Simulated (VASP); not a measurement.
# In3Sb2As (Pmm2) in VASP: a series of runs

The runs below take In3Sb2As through single point, with PBE.

Everything below comes from runs of VASP 6.6.1. Logs are shortened: lines on timing, memory, paths and dates and some standing lists are left out, and cuts for length are marked.

### 1 The cell of the first run

Symmetry: Pmm2, No. 25, orthorhombic system. Conventional cell: a = 2.981 Å, b = 17.209 Å, c = 3.131 Å, α = 90.00°, β = 90.00°, γ = 90.00°. In (site symmetry mm2) has 4 Sb at 2.97 to 3.71 Å and 4 In at 2.98 to 3.13 Å within 3.9 Å. Within 3.9 Å of In (site symmetry m) lie 2 Sb at 2.97 to 3.71 Å and 2 As at 2.97 to 3.71 Å and 4 In at 2.98 to 3.13 Å. Within 3.9 Å of Sb (site symmetry m) lie 4 In at 2.97 to 3.71 Å and 4 Sb at 2.98 to 3.13 Å. As (site symmetry mm2) has 4 In at 2.97 to 3.71 Å and 4 As at 2.98 to 3.13 Å within 3.9 Å.

### 2 Single point, PBE

File INCAR:

```
PREC = Accurate ; ENCUT = 520
EDIFF = 1E-6 ; ISMEAR = 0
SIGMA = 0.1 ; LREAL = False
LASPH = True ; NELM = 60
ALGO = Normal ; ISIF = 2
LWAVE = False ; LCHARG = True
GGA = PE ; LELF = True
LVHAR = True ; NBANDS = 36
```

File KPOINTS:

```
Automatic mesh
0
Gamma
  6 1 6
```

File POSCAR:

```
In3Sb2As
1.0
    2.9805661500      0.0000000000      0.0000000000
    0.0000000000     17.2094771100      0.0000000000
    0.0000000000      0.0000000000      3.1306666800
In Sb As
3 2 1
Direct
    0.0000000000      0.0000000000      0.0000000000
    0.0000000000      0.3333333300      0.0000000000
    0.0000000000      0.6666666700      0.0000000000
    0.0000000000      0.1666666700      0.7500000000
    0.0000000000      0.8333333300      0.7500000000
    0.0000000000      0.5000000000      0.7500000000
```

Potentials or basis: VASP PAW PBE potentials, release 64 (In_d, Sb, As).

Command:

```
cat potpaw_PBE.64/In_d/POTCAR potpaw_PBE.64/Sb/POTCAR potpaw_PBE.64/As/POTCAR > POTCAR
mpirun -np 1 vasp_std > vasp.out
```

OUTCAR:

```text
PREC = Accurate
   ENCUT = 520
   EDIFF = 1E-6
   ISMEAR = 0
   LREAL = False
   LASPH = True
   NELM = 60
   ISIF = 2
   GGA = PE

 ion  position               nearest neighbor table
   1  0.000  0.000  0.000-   4 2.97   5 2.97   4 3.71   5 3.71
   2  0.000  0.333  0.000-   4 2.97   6 2.97   4 3.71
   3  0.000  0.667  0.000-   5 2.97   6 2.97   5 3.71
   4  0.000  0.167  0.750-   2 2.97   1 2.97   2 3.71   1 3.71
   5  0.000  0.833  0.750-   3 2.97   1 2.97   3 3.71   1 3.71
   6  0.000  0.500  0.750-   2 2.97   3 2.97

  LATTYP: Found a simple orthorhombic cell.
 ALAT       =     2.9805661500
 B/A-ratio  =     1.0503597379
 C/A-ratio  =     5.7738953755

  Lattice vectors:

 A1 = (  -2.9805661500,   0.0000000000,   0.0000000000)
 A2 = (   0.0000000000,   0.0000000000,   3.1306666800)
 A3 = (   0.0000000000,  17.2094771100,   0.0000000000)

Analysis of symmetry for initial positions (statically):
=====================================================================
 Subroutine PRICEL returns:
 Original cell was already a primitive cell.

 Routine SETGRP: Setting up the symmetry group for a
 simple orthorhombic supercell.

 Subroutine GETGRP returns: Found  4 space group operations
 (whereof  4 operations were pure point group operations)
 out of a pool of  8 trial point group operations.

The static configuration has the point symmetry C_2v.

Analysis of symmetry for dynamics (positions and initial velocities):
=====================================================================
 Subroutine PRICEL returns:
 Original cell was already a primitive cell.

 Routine SETGRP: Setting up the symmetry group for a
 simple orthorhombic supercell.

 Subroutine GETGRP returns: Found  4 space group operations
 (whereof  4 operations were pure point group operations)
 out of a pool of  8 trial point group operations.

The dynamic configuration has the point symmetry C_2v.

 Subroutine INISYM returns: Found  4 space group operations
 (whereof  4 operations are pure point group operations),
 and found     1 'primitive' translations

----------------------------------------------------------------------------------------

                                     Primitive cell

  volume of cell :     160.5844

  direct lattice vectors                    reciprocal lattice vectors
     2.980566150  0.000000000  0.000000000     0.335506729  0.000000000  0.000000000
     0.000000000 17.209477110  0.000000000     0.000000000  0.058107518  0.000000000
     0.000000000  0.000000000  3.130666680     0.000000000  0.000000000  0.319420782

  length of vectors
     2.980566150 17.209477110  3.130666680     0.335506729  0.058107518  0.319420782

  position of ions in fractional coordinates (direct lattice)
     0.000000000  0.000000000  0.000000000
     0.000000000  0.333333330  0.000000000
     0.000000000  0.666666670  0.000000000
     0.000000000  0.166666670  0.750000000
     0.000000000  0.833333330  0.750000000
     0.000000000  0.500000000  0.750000000

  ion indices of the primitive-cell ions
   primitive index   ion index
                 1           1
                 2           2
                 3           3
                 4           4
                 5           5
                 6           6

----------------------------------------------------------------------------------------

 KPOINTS: Automatic mesh

Automatic generation of k-mesh.
 Grid dimensions read from file:
 generate k-points for:    6    1    6

 Generating k-lattice:

  Cartesian coordinates                     Fractional coordinates (reciprocal lattice)
     0.055917788  0.000000000  0.000000000     0.166666667  0.000000000  0.000000000
     0.000000000  0.058107518  0.000000000     0.000000000  1.000000000  0.000000000
     0.000000000  0.000000000  0.053236797     0.000000000  0.000000000  0.166666667

  Length of vectors
     0.055917788  0.058107518  0.053236797

  Shift w.r.t. Gamma in fractional coordinates (k-lattice)
     0.000000000  0.000000000  0.000000000

 Subroutine IBZKPT returns following result:
 ===========================================

 Found     16 irreducible k-points:

 Following reciprocal coordinates:
            Coordinates               Weight
  0.000000  0.000000  0.000000      1.000000
  0.166667  0.000000  0.000000      2.000000
  0.333333  0.000000  0.000000      2.000000
  0.500000  0.000000  0.000000      1.000000
  0.000000  0.000000  0.166667      2.000000
  0.166667  0.000000  0.166667      4.000000
[... 8 lines left out ...]
  0.333333  0.000000  0.500000      2.000000
  0.500000  0.000000  0.500000      1.000000
   k-points           NKPTS =     16   k-points in BZ     NKDIM =     16   number of bands    NBANDS=     36
   number of dos      NEDOS =    301   number of ions     NIONS =      6
   total plane-waves  NPLWV =  73728
   dimension x,y,z NGX =    24 NGY =  128 NGZ =   24
   dimension x,y,z NGXF=    48 NGYF=  256 NGZF=   48
   ions per type =               3   2   1
   NGX,Y,Z   is equivalent  to a cutoff of  13.39, 12.36, 12.74 a.u.
   NGXF,Y,Z  is equivalent  to a cutoff of  26.77, 24.73, 25.49 a.u.
 SYSTEM =  unknown system
   PREC   = accura    normal or accurate (medium, high low for compatibility)
   ISTART =      0    job   : 0-new  1-cont  2-samecut
   ICHARG =      2    charge: 1-file 2-atom 10-const
   ISPIN  =      1    spin polarized calculation?
   LNONCOLLINEAR =      F non collinear calculations
   LSORBIT =      F    spin-orbit coupling
   LASPH  =      T    aspherical Exc in radial PAW
   ENCUT  =  520.0 eV  38.22 Ry    6.18 a.u.   5.54 32.00  5.82*2*pi/ulx,y,z
   NELM   =     60;   NELMIN=  2; NELMDL= -5     # of ELM steps
   EDIFF  = 0.1E-05   stopping-criterion for ELM
   LREAL  =      F    real-space projection
   EDIFFG = 0.1E-04   stopping-criterion for IOM
   NSW    =      0    number of steps for IOM
   IBRION =     -1    ionic relax: 0-MD 1-quasi-New 2-CG
   NFREE  =      0    steps in history (QN), initial steepest desc. (CG)
   ISIF   =      2    stress and relaxation
   ISYM   =      2    0-nonsym 1-usesym 2-fastsym
   POTIM  = 0.5000    time-step for ionic-motion
   TEBEG  =    0.0;   TEEND  =   0.0 temperature during run
   PSTRESS=    0.0 pullay stress
   NELECT =      54.0000    total number of electrons
   NUPDOWN=      -1.0000    fix difference up-down
   EMIN   =  10.00;   EMAX   =-10.00  energy-range for DOS
   EFERMI =   0.00;   METHOD = LEGACY
   ISMEAR =     0;   SIGMA  =   0.10  broadening in eV -4-tet -1-fermi 0-gaus
   EFERMI_NEDOS =   21; number of points for ismear=-14 and -15
   IALGO  =     38    algorithm
   IMIX   =      4    mixing-type and parameters
     AMIX     =   0.40;   BMIX     =  1.00
     AMIX_MAG =   1.60;   BMIX_MAG =  1.00
  volume/ion in A,a.u.               =      26.76       180.61
  Fermi-wavevector in a.u.,A,eV,Ry     =   1.138426  2.151314 17.633353  1.296015
  Thomas-Fermi vector in A             =   2.275131
   LORBIT       =      0    0 simple, 1 ext, 2 COOP (PROOUT), +10 PAW based schemes
   GGA     = PE    functional components
   LHFCALC =     F    Hartree Fock is set to
   AEXX    =    0.0000 exact exchange contribution
   IVDW    =     0    specifies the selected vdW correction
   LEPSILON=     F    determine dielectric tensor
   LRPA    =     F    only Hartree local field effects (RPA)
 non-spin polarized calculation
 Gauss-broadening in eV      SIGMA  =   0.10
  energy-cutoff  :      520.00
  volume of cell :      160.58
 maximum number of plane-waves:      4362
 NGX is ok and might be reduce to    24

 number of electron      54.0000007 magnetization

 Free energy of the ion-electron system (eV)
  ---------------------------------------------------
  ext. energy  EPLUGINS =         0.00000000
  ---------------------------------------------------
  free energy    TOTEN  =       -20.07510714 eV

  energy without entropy =      -20.06752685  energy(sigma->0) =      -20.07131700

 E-fermi :   7.0498     XC(G=0):  -9.9379

 val. band max:        7.0388053837   @ k =   0.5000   0.0000   0.5000
 cond. band min:       7.1004110218   @ k =   0.0000   0.0000   0.1667
 fundamental gap:      0.0616056382
 Fermi energy:         7.0498486726

 k-point     1 :       0.0000    0.0000    0.0000
  band No.  band energies     occupation
      1      -8.0722      2.00000
      2      -8.0595      2.00000
      3      -8.0589      2.00000
      4      -7.8722      2.00000
      5      -7.8180      2.00000
      6      -7.8068      2.00000
[... 28 lines left out ...]
     35      13.6669      0.00000
     36      13.7435      0.00000

 k-point     2 :       0.1667    0.0000    0.0000
  band No.  band energies     occupation
      1      -7.9633      2.00000
      2      -7.9446      2.00000
      3      -7.9444      2.00000
      4      -7.8034      2.00000
      5      -7.7544      2.00000
      6      -7.7431      2.00000
[... 28 lines left out ...]
     35      13.1110      0.00000
     36      13.7182      0.00000

 k-point     3 :       0.3333    0.0000    0.0000
  band No.  band energies     occupation
      1      -7.8810      2.00000
      2      -7.8476      2.00000
      3      -7.8451      2.00000
      4      -7.6622      2.00000
      5      -7.6294      2.00000
      6      -7.6273      2.00000
[... 28 lines left out ...]
     35      11.9774      0.00000
     36      11.9985      0.00000
[... 430 lines left out ...]
 k-point    15 :       0.3333    0.0000    0.5000
  band No.  band energies     occupation
      1      -7.7700      2.00000
      2      -7.7545      2.00000
      3      -7.7544      2.00000
      4      -7.7222      2.00000
      5      -7.6768      2.00000
      6      -7.6733      2.00000
[... 28 lines left out ...]
     35      10.5541      0.00000
     36      10.7647      0.00000

 k-point    16 :       0.5000    0.0000    0.5000
  band No.  band energies     occupation
      1      -7.8527      2.00000
      2      -7.8370      2.00000
      3      -7.8368      2.00000
      4      -7.7078      2.00000
      5      -7.6984      2.00000
      6      -7.6657      2.00000
[... 28 lines left out ...]
     35       9.6730      0.00000
     36       9.9373      0.00000

------------------------ aborting loop because EDIFF is reached ----------------------------------------

  FORCE on cell =-STRESS in cart. coord.  units (eV):
  Direction    XX          YY          ZZ          XY          YZ          ZX
  --------------------------------------------------------------------------------------
  -------------------------------------------------------------------------------------
  Total        0.9092567      5.7382210     -0.7012516      0.0000000      0.0000000      0.0000000
  in kB        9.0718073     57.2511986     -6.9965059      0.0000000      0.0000000      0.0000000
  external PRESSURE =      19.7755000 kB  Pullay stress =       0.0000000 kB

 VOLUME and BASIS-vectors are now :
 -----------------------------------------------------------------------------
  energy-cutoff  :      520.00
  volume of cell :      160.58
      direct lattice vectors                 reciprocal lattice vectors
     2.980566150  0.000000000  0.000000000     0.335506729  0.000000000  0.000000000
     0.000000000 17.209477110  0.000000000     0.000000000  0.058107518  0.000000000
     0.000000000  0.000000000  3.130666680     0.000000000  0.000000000  0.319420782

 POSITION                                       TOTAL-FORCE (eV/Angst)
 -----------------------------------------------------------------------------------
      0.00000      0.00000      0.00000         0.000000      0.000000      0.151345
      0.00000      5.73649      0.00000         0.000000      0.654791      0.076409
      0.00000     11.47298      0.00000         0.000000     -0.654791      0.076409
      0.00000      2.86825      2.34800         0.000000     -0.031450     -0.158639
      0.00000     14.34123      2.34800         0.000000      0.031450     -0.158639
      0.00000      8.60474      2.34800         0.000000      0.000000      0.013116
 -----------------------------------------------------------------------------------
    total drift:                                0.000000      0.000000      0.001300

  FREE ENERGIE OF THE ION-ELECTRON SYSTEM (eV)
  ---------------------------------------------------
  free  energy   TOTEN  =       -20.0751071444 eV

  energy  without entropy=      -20.0675268541  energy(sigma->0) =      -20.07131700
```

Wall time 55 s (1 thread of Intel Xeon 6975P-C (Granite Rapids), shared host); peak memory 0.3 GiB.

What came out:

| Item | Value |
| --- | --- |
| Free energy | -20.0751 eV |
| Pressure | 2.0 GPa |
| Largest force | 0.659 eV/Å |
| Band gap on the k mesh | zero (bands 27 and 28 overlap by 4.40 eV) |

Forces on the atoms (eV/Å):
```
In   0.000  0.000  0.151
In   0.000  0.655  0.076
In   0.000 -0.655  0.076
Sb   0.000 -0.031 -0.159
Sb   0.000  0.031 -0.159
As   0.000  0.000  0.013
```

Stress tensor (GPa, compression positive):
```
 0.91  0.00  0.00
 0.00  5.73  0.00
 0.00  0.00 -0.70
```

Levels at points of the mesh, in eV from the Fermi level:
```
           k point  band 24  band 25  band 26  band 27  band 28  band 29  band 30  band 31
(0.00, 0.00, 0.00)    -1.99     2.32     2.47     2.75     3.28     3.30     3.52     4.62
(0.50, 0.00, 0.00)    -2.81    -2.45    -2.40    -2.28    -1.45     0.80     0.94     3.12
(0.00, 0.00, 0.50)    -3.06    -2.91    -2.80    -2.46    -1.65     0.62     0.79     1.79
(0.50, 0.00, 0.50)    -2.60    -1.72    -1.61    -0.21    -0.01     0.09     0.22     0.27
```

Caveat: the k points lie up to 0.37 Å⁻¹ apart, too coarse for converged energies and pressures of a metal; spin-orbit coupling is left out, which moves the levels of the heavy elements.

### 3 Single point, PBE

This run uses another cell than the first one, of 27.82 Å³/atom.

File INCAR:

```
SYSTEM = In3Sb2As
PREC = Accurate
ENCUT = 520
EDIFF = 1E-6
ISMEAR = 0
SIGMA = 0.1
LREAL = .FALSE.
LASPH = .TRUE.
NELM = 100
ALGO = Normal
ISIF = 2
LWAVE = .FALSE.
LCHARG = .FALSE.
GGA = PE
NBANDS = 36
```

File KPOINTS:

```
regular mesh
0
G
  6 1 6
  0 0 0
```

File POSCAR:

```
In3Sb2As
1.0
    3.0136320762      0.0000000000      0.0000000000
    0.0000000000     18.3945659206      0.0000000000
    0.0000000000      0.0000000000      3.0110387580
In Sb As
3 2 1
Direct
    0.0000000000      0.0000000000     -0.1598524085
    0.0000000000      0.3400090507     -0.0908284918
    0.0000000000      0.6599909493     -0.0908284918
    0.0000000000      0.1698628381      0.8862775866
    0.0000000000      0.8301371619      0.8862775866
    0.0000000000      0.5000000000      0.8189542189
```

Potentials or basis: VASP PAW PBE potentials, release 64 (In_d, Sb, As).

Command:

```
cat potpaw_PBE.64/In_d/POTCAR potpaw_PBE.64/Sb/POTCAR potpaw_PBE.64/As/POTCAR > POTCAR
mpirun -np 1 vasp_std > vasp.out
```

OUTCAR:

```text
SYSTEM = In3Sb2As
   PREC = Accurate
   ENCUT = 520
   EDIFF = 1E-6
   ISMEAR = 0
   LREAL = .FALSE.
   LASPH = .TRUE.
   NELM = 100
   ISIF = 2
   GGA = PE

 ion  position               nearest neighbor table
   1  0.000  0.000  0.840-   4 3.13   5 3.13
   2  0.000  0.340  0.909-   6 2.96   4 3.13
   3  0.000  0.660  0.909-   6 2.96   5 3.13
   4  0.000  0.170  0.886-   1 3.13   2 3.13
   5  0.000  0.830  0.886-   1 3.13   3 3.13
   6  0.000  0.500  0.819-   2 2.96   3 2.96

  LATTYP: Found a simple orthorhombic cell.
 ALAT       =     3.0110387580
 B/A-ratio  =     1.0008612703
 C/A-ratio  =     6.1090432236

  Lattice vectors:

 A1 = (   0.0000000000,   0.0000000000,   3.0110387580)
 A2 = (   3.0136320762,   0.0000000000,   0.0000000000)
 A3 = (   0.0000000000,  18.3945659206,   0.0000000000)

Analysis of symmetry for initial positions (statically):
=====================================================================
 Subroutine PRICEL returns:
 Original cell was already a primitive cell.

 Routine SETGRP: Setting up the symmetry group for a
[... 169 lines left out ...]

 val. band max:        6.4919357610   @ k =   0.5000   0.0000   0.3333
 cond. band min:       6.6781801914   @ k =   0.5000   0.0000   0.0000
 fundamental gap:      0.1862444304
 Fermi energy:         6.6585358786

 k-point     1 :       0.0000    0.0000    0.0000
  band No.  band energies     occupation
      1      -8.6503      2.00000
      2      -8.6042      2.00000
      3      -8.6042      2.00000
      4      -8.3789      2.00000
      5      -8.3439      2.00000
      6      -8.3245      2.00000
[... 613 lines left out ...]
     35       9.3368      0.00000
     36       9.4753      0.00000

------------------------ aborting loop because EDIFF is reached ----------------------------------------

  FORCE on cell =-STRESS in cart. coord.  units (eV):
  Direction    XX          YY          ZZ          XY          YZ          ZX
  --------------------------------------------------------------------------------------
  -------------------------------------------------------------------------------------
  Total        0.1509786     -0.0841846      0.3785053      0.0000000      0.0000000      0.0000000
  in kB        1.4492054     -0.8080661      3.6331761      0.0000000      0.0000000      0.0000000
  external PRESSURE =       1.4247718 kB  Pullay stress =       0.0000000 kB

 VOLUME and BASIS-vectors are now :
 -----------------------------------------------------------------------------
  energy-cutoff  :      520.00
  volume of cell :      166.92
      direct lattice vectors                 reciprocal lattice vectors
     3.013632076  0.000000000  0.000000000     0.331825510  0.000000000  0.000000000
     0.000000000 18.394565921  0.000000000     0.000000000  0.054363881  0.000000000
     0.000000000  0.000000000  3.011038758     0.000000000  0.000000000  0.332111301

 POSITION                                       TOTAL-FORCE (eV/Angst)
 -----------------------------------------------------------------------------------
      0.00000      0.00000      2.52972         0.000000      0.000000      0.005498
      0.00000      6.25432      2.73755         0.000000      0.033851     -0.009513
      0.00000     12.14025      2.73755         0.000000     -0.033851     -0.009513
      0.00000      3.12455      2.66862        -0.000000     -0.002721     -0.002962
      0.00000     15.27001      2.66862        -0.000000      0.002721     -0.002962
      0.00000      9.19728      2.46590         0.000000      0.000000      0.019453
 -----------------------------------------------------------------------------------
    total drift:                                0.000000      0.000000      0.000209

  FREE ENERGIE OF THE ION-ELECTRON SYSTEM (eV)
  ---------------------------------------------------
  free  energy   TOTEN  =       -20.3570146133 eV

  energy  without entropy=      -20.3507146509  energy(sigma->0) =      -20.35386463
```

stdout:

```text
POSCAR found type information on POSCAR InSbAs
 POSCAR found :  3 types and       6 ions
 scaLAPACK will be used
 LDA part: xc-table for (Slater+PW92), standard interpolation
 POSCAR, INCAR and KPOINTS ok, starting setup
 FFT: planning ... GRIDC
 FFT: planning ... GRID_SOFT
 FFT: planning ... GRID
 WAVECAR not read
 entering main loop
```

Wall time 43 s (1 thread of Intel Xeon 6975P-C (Granite Rapids), shared host); peak memory 0.32 GiB.

Results:

| Property | Result |
| --- | --- |
| Free energy | -20.3570 eV |
| Pressure | 0.1 GPa |
| Largest force | 0.035 eV/Å |
| Band gap on the k mesh | zero (bands 27 and 28 overlap by 4.82 eV) |

Forces on the atoms (eV/Å):
```
In   0.000  0.000  0.005
In   0.000  0.034 -0.010
In   0.000 -0.034 -0.010
Sb   0.000 -0.003 -0.003
Sb   0.000  0.003 -0.003
As   0.000  0.000  0.019
```

Caveat: spin-orbit coupling is left out, which moves the levels of the heavy elements.

The gap in the log of VASP goes by the Fermi energy; the results here count the filled bands.